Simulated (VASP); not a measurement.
# RuCl2 in VASP: further runs

The runs below take RuCl2 through single point, with PBE, PBEsol, LDA.

Everything below comes from runs of VASP 6.6.1. Logs are shortened: lines on timing, memory, paths and dates and some standing lists are left out, and cuts for length are marked.

## 1. The cell of the first run

The structure is trigonal, space group P-3m1 (No. 164). Conventional cell: a = 3.599 Å, b = 3.599 Å, c = 6.342 Å, α = 90.00°, β = 90.00°, γ = 120.00°. Ru (site symmetry -3m) has 6 Cl at 2.41 Å within 3.2 Å. Within 3.3 Å of Cl (site symmetry 3m) lie 3 Ru at 2.41 Å and 3 Cl at 3.21 Å.

## 2. Single point, PBE

The input, INCAR:

```
ALGO = Normal
EDIFF = 1E-7
ENCUT = 520
GGA = PE
ISIF = 2
ISMEAR = 0
LASPH = True
LCHARG = False
LREAL = False
LWAVE = False
NBANDS = 21
NELM = 80
PREC = Accurate
SIGMA = 0.05
```

The input, KPOINTS:

```
k-points
0
Gamma
  12 12 6
```

The input, POSCAR:

```
RuCl2
1.0
    3.5991493021      0.0000000000      0.0000000000
   -1.7995746510      3.1169547276      0.0000000000
    0.0000000000      0.0000000000      6.3422699910
Ru Cl
1 2
Direct
    0.0000000000      0.0000000000      0.0000000000
    0.3333333333      0.6666666667      0.1927259863
    0.6666666667      0.3333333333      0.8072740137
```

Potentials or basis: VASP PAW PBE potentials, release 64 (Ru_pv, Cl).

Started as:

```bash
$ cat potpaw_PBE.64/Ru_pv/POTCAR potpaw_PBE.64/Cl/POTCAR > POTCAR
$ mpirun -np 1 vasp_std > vasp.out
```

OUTCAR:

```text
EDIFF = 1E-7
   ENCUT = 520
   GGA = PE
   ISIF = 2
   ISMEAR = 0
   LASPH = True
   LREAL = False
   NELM = 80
   PREC = Accurate

 ion  position               nearest neighbor table
   1  0.000  0.000  0.000-   2 2.41   3 2.41   2 2.41   3 2.41   3 2.41   2 2.41
   2  0.333  0.667  0.193-   1 2.41   1 2.41   1 2.41
   3  0.667  0.333  0.807-   1 2.41   1 2.41   1 2.41

  LATTYP: Found a hexagonal cell.
 ALAT       =     3.5991493021
 C/A-ratio  =     1.7621580709

  Lattice vectors:

 A1 = (   3.5991493021,   0.0000000000,   0.0000000000)
 A2 = (  -1.7995746510,   3.1169547276,   0.0000000000)
 A3 = (   0.0000000000,   0.0000000000,   6.3422699910)

Analysis of symmetry for initial positions (statically):
=====================================================================
 Subroutine PRICEL returns:
 Original cell was already a primitive cell.

 Routine SETGRP: Setting up the symmetry group for a
 hexagonal supercell.

 Subroutine GETGRP returns: Found 12 space group operations
 (whereof 12 operations were pure point group operations)
 out of a pool of 24 trial point group operations.

The static configuration has the point symmetry D_3d.

Analysis of symmetry for dynamics (positions and initial velocities):
=====================================================================
 Subroutine PRICEL returns:
 Original cell was already a primitive cell.

 Routine SETGRP: Setting up the symmetry group for a
 hexagonal supercell.

 Subroutine GETGRP returns: Found 12 space group operations
 (whereof 12 operations were pure point group operations)
 out of a pool of 24 trial point group operations.

The dynamic configuration has the point symmetry D_3d.

 Subroutine INISYM returns: Found 12 space group operations
 (whereof 12 operations are pure point group operations),
 and found     1 'primitive' translations

----------------------------------------------------------------------------------------

                                     Primitive cell

  volume of cell :      71.1500

  direct lattice vectors                    reciprocal lattice vectors
     3.599149302  0.000000000  0.000000000     0.277843434  0.160412981  0.000000000
    -1.799574651  3.116954728  0.000000000     0.000000000  0.320825962  0.000000000
     0.000000000  0.000000000  6.342269991     0.000000000  0.000000000  0.157672253

  length of vectors
     3.599149302  3.599149302  6.342269991     0.320825962  0.320825962  0.157672253

  position of ions in fractional coordinates (direct lattice)
     0.000000000  0.000000000  0.000000000
     0.333333333  0.666666667  0.192725986
     0.666666667  0.333333333  0.807274014

  ion indices of the primitive-cell ions
   primitive index   ion index
                 1           1
                 2           2
                 3           3

----------------------------------------------------------------------------------------

 KPOINTS: k-points

Automatic generation of k-mesh.
 Grid dimensions read from file:
 generate k-points for:   12   12    6

 Generating k-lattice:

  Cartesian coordinates                     Fractional coordinates (reciprocal lattice)
     0.023153619  0.013367748  0.000000000     0.083333333  0.000000000  0.000000000
     0.000000000  0.026735497  0.000000000     0.000000000  0.083333333  0.000000000
     0.000000000  0.000000000  0.026278709     0.000000000  0.000000000  0.166666667

  Length of vectors
     0.026735497  0.026735497  0.026278709

  Shift w.r.t. Gamma in fractional coordinates (k-lattice)
     0.000000000  0.000000000  0.000000000

 Subroutine IBZKPT returns following result:
 ===========================================

 Found    100 irreducible k-points:

 Following reciprocal coordinates:
            Coordinates               Weight
  0.000000  0.000000  0.000000      1.000000
  0.083333  0.000000  0.000000      6.000000
  0.166667  0.000000  0.000000      6.000000
  0.250000 -0.000000  0.000000      6.000000
  0.333333  0.000000  0.000000      6.000000
  0.416667  0.000000  0.000000      6.000000
[... 16 lines left out ...]
  0.166667  0.000000  0.166667      6.000000
  0.000000  0.166667  0.166667      6.000000
 [... further k-points ...]
   k-points           NKPTS =    100   k-points in BZ     NKDIM =    100   number of bands    NBANDS=     21
   number of dos      NEDOS =    301   number of ions     NIONS =      3
   total plane-waves  NPLWV =  37632
   dimension x,y,z NGX =    28 NGY =   28 NGZ =   48
   dimension x,y,z NGXF=    56 NGYF=   56 NGZF=   96
   ions per type =               1   2
   NGX,Y,Z   is equivalent  to a cutoff of  12.93, 12.93, 12.58 a.u.
   NGXF,Y,Z  is equivalent  to a cutoff of  25.87, 25.87, 25.16 a.u.
 SYSTEM =  unknown system
   PREC   = accura    normal or accurate (medium, high low for compatibility)
   ISTART =      0    job   : 0-new  1-cont  2-samecut
   ICHARG =      2    charge: 1-file 2-atom 10-const
   ISPIN  =      1    spin polarized calculation?
   LNONCOLLINEAR =      F non collinear calculations
   LSORBIT =      F    spin-orbit coupling
   LASPH  =      T    aspherical Exc in radial PAW
   ENCUT  =  520.0 eV  38.22 Ry    6.18 a.u.   6.69  6.69 11.79*2*pi/ulx,y,z
   NELM   =     80;   NELMIN=  2; NELMDL= -5     # of ELM steps
   EDIFF  = 0.1E-06   stopping-criterion for ELM
   LREAL  =      F    real-space projection
   EDIFFG = 0.1E-05   stopping-criterion for IOM
   NSW    =      0    number of steps for IOM
   IBRION =     -1    ionic relax: 0-MD 1-quasi-New 2-CG
   NFREE  =      0    steps in history (QN), initial steepest desc. (CG)
   ISIF   =      2    stress and relaxation
   ISYM   =      2    0-nonsym 1-usesym 2-fastsym
   POTIM  = 0.5000    time-step for ionic-motion
   TEBEG  =    0.0;   TEEND  =   0.0 temperature during run
   PSTRESS=    0.0 pullay stress
   NELECT =      28.0000    total number of electrons
   NUPDOWN=      -1.0000    fix difference up-down
   EMIN   =  10.00;   EMAX   =-10.00  energy-range for DOS
   EFERMI =   0.00;   METHOD = LEGACY
   ISMEAR =     0;   SIGMA  =   0.05  broadening in eV -4-tet -1-fermi 0-gaus
   EFERMI_NEDOS =   21; number of points for ismear=-14 and -15
   IALGO  =     38    algorithm
   IMIX   =      4    mixing-type and parameters
     AMIX     =   0.40;   BMIX     =  1.00
     AMIX_MAG =   1.60;   BMIX_MAG =  1.00
  volume/ion in A,a.u.               =      23.72       160.05
  Fermi-wavevector in a.u.,A,eV,Ry     =   1.199690  2.267086 19.582278  1.439257
  Thomas-Fermi vector in A             =   2.335546
   LORBIT       =      0    0 simple, 1 ext, 2 COOP (PROOUT), +10 PAW based schemes
   GGA     = PE    functional components
   LHFCALC =     F    Hartree Fock is set to
   AEXX    =    0.0000 exact exchange contribution
   IVDW    =     0    specifies the selected vdW correction
   LEPSILON=     F    determine dielectric tensor
   LRPA    =     F    only Hartree local field effects (RPA)
 non-spin polarized calculation
 Gauss-broadening in eV      SIGMA  =   0.05
  energy-cutoff  :      520.00
  volume of cell :       71.15
 maximum number of plane-waves:      1943
 NGX is ok and might be reduce to    28
   NGX = 13   NGY = 13   NGZ = 23

 number of electron      27.9999990 magnetization

 Free energy of the ion-electron system (eV)
  ---------------------------------------------------
  ext. energy  EPLUGINS =         0.00000000
  ---------------------------------------------------
  free energy    TOTEN  =       -13.73717809 eV

  energy without entropy =      -13.73717809  energy(sigma->0) =      -13.73717809

 E-fermi :   4.0329     XC(G=0):  -8.8326

 val. band max:        3.8143986190   @ k =   0.1667   0.0000   0.5000
 cond. band min:       4.8935248760   @ k =   0.0000   0.2500   0.3333
 fundamental gap:      1.0791262570
 Fermi energy:         4.0329053398

 k-point     1 :       0.0000    0.0000    0.0000
  band No.  band energies     occupation
      1     -38.3077      2.00000
      2     -38.3077      2.00000
      3     -38.1992      2.00000
      4     -13.5514      2.00000
      5     -12.4395      2.00000
      6      -2.7061      2.00000
[... 13 lines left out ...]
     20      12.5646      0.00000
     21      12.5646      0.00000

 k-point     2 :       0.0833    0.0000    0.0000
  band No.  band energies     occupation
      1     -38.3108      2.00000
      2     -38.3084      2.00000
      3     -38.1986      2.00000
      4     -13.5026      2.00000
      5     -12.4480      2.00000
      6      -2.6431      2.00000
[... 13 lines left out ...]
     20      12.5100      0.00000
     21      12.7913      0.00000

 k-point     3 :       0.1667    0.0000    0.0000
  band No.  band energies     occupation
      1     -38.3195      2.00000
      2     -38.3104      2.00000
      3     -38.1972      2.00000
      4     -13.3657      2.00000
      5     -12.4718      2.00000
      6      -2.4810      2.00000
[... 13 lines left out ...]
     20      12.5014      0.00000
     21      13.3848      0.00000

 k-point     4 :       0.2500   -0.0000    0.0000
  band No.  band energies     occupation
      1     -38.3314      2.00000
      2     -38.3132      2.00000
      3     -38.1951      2.00000
      4     -13.1688      2.00000
      5     -12.5059      2.00000
      6      -2.4665      2.00000
[... 13 lines left out ...]
     20      12.4375      0.00000
     21      13.8094      0.00000

 k-point     5 :       0.3333    0.0000    0.0000
  band No.  band energies     occupation
      1     -38.3432      2.00000
      2     -38.3160      2.00000
      3     -38.1931      2.00000
      4     -12.9569      2.00000
      5     -12.5440      2.00000
      6      -2.7215      2.00000
[... 13 lines left out ...]
     20      12.7345      0.00000
     21      13.4138      0.00000
[... 382 lines left out ...]
     20      12.4491      0.00000
     21      12.7663      0.00000

 k-point    22 :       0.0000    0.0833    0.1667
  band No.  band energies     occupation
      1     -38.3108      2.00000
      2     -38.3084      2.00000
      3     -38.1986      2.00000
      4     -13.4970      2.00000
      5     -12.4562      2.00000
      6      -2.5922      2.00000
[... 13 lines left out ...]
     20      12.3650      0.00000
     21      12.8025      0.00000

 k-point    23 :       0.1667    0.0000    0.1667
  band No.  band energies     occupation
      1     -38.3195      2.00000
      2     -38.3104      2.00000
      3     -38.1972      2.00000
      4     -13.3601      2.00000
      5     -12.4796      2.00000
      6      -2.4325      2.00000
[... 13 lines left out ...]
     20      12.4367      0.00000
     21      13.3325      0.00000

 k-point    24 :       0.0000    0.1667    0.1667
  band No.  band energies     occupation
      1     -38.3195      2.00000
      2     -38.3104      2.00000
      3     -38.1972      2.00000
      4     -13.3607      2.00000
      5     -12.4786      2.00000
      6      -2.4781      2.00000
[... 13 lines left out ...]
     20      12.1242      0.00000
     21      13.4199      0.00000

 [... further k-points ...]

------------------------ aborting loop because EDIFF is reached ----------------------------------------

  FORCE on cell =-STRESS in cart. coord.  units (eV):
  Direction    XX          YY          ZZ          XY          YZ          ZX
  --------------------------------------------------------------------------------------
  -------------------------------------------------------------------------------------
  Total       -0.0395187     -0.0395187     -0.0327749     -0.0000000      0.0000000      0.0000000
  in kB       -0.8898948     -0.8898948     -0.7380347     -0.0000000      0.0000000      0.0000000
  external PRESSURE =      -0.8392748 kB  Pullay stress =       0.0000000 kB

 VOLUME and BASIS-vectors are now :
 -----------------------------------------------------------------------------
  energy-cutoff  :      520.00
  volume of cell :       71.15
      direct lattice vectors                 reciprocal lattice vectors
     3.599149302  0.000000000  0.000000000     0.277843434  0.160412981  0.000000000
    -1.799574651  3.116954728  0.000000000     0.000000000  0.320825962  0.000000000
     0.000000000  0.000000000  6.342269991     0.000000000  0.000000000  0.157672253

 POSITION                                       TOTAL-FORCE (eV/Angst)
 -----------------------------------------------------------------------------------
      0.00000      0.00000      0.00000        -0.000000      0.000000      0.000000
     -0.00000      2.07797      1.22232         0.000000     -0.000000      0.001730
      1.79957      1.03898      5.11995         0.000000      0.000000     -0.001730
 -----------------------------------------------------------------------------------
    total drift:                               -0.000000     -0.000000     -0.000000

  FREE ENERGIE OF THE ION-ELECTRON SYSTEM (eV)
  ---------------------------------------------------
  free  energy   TOTEN  =       -13.7371780876 eV

  energy  without entropy=      -13.7371780876  energy(sigma->0) =      -13.73717809
```

Wall time 2.4 min (1 thread of Oxide Virtual Turin-like, shared host); peak memory 0.24 GiB.

Results:

```
Free energy            : -13.7372 eV
Pressure               : -0.1 GPa
Band gap on the k mesh : 1.08 eV (least direct gap 1.09 eV)
```

Caveat: this functional lacks dispersion, which binds layers or chains, so the pressure and a relaxed spacing across them are unreliable.

(Part 1 of 2 ends here.)
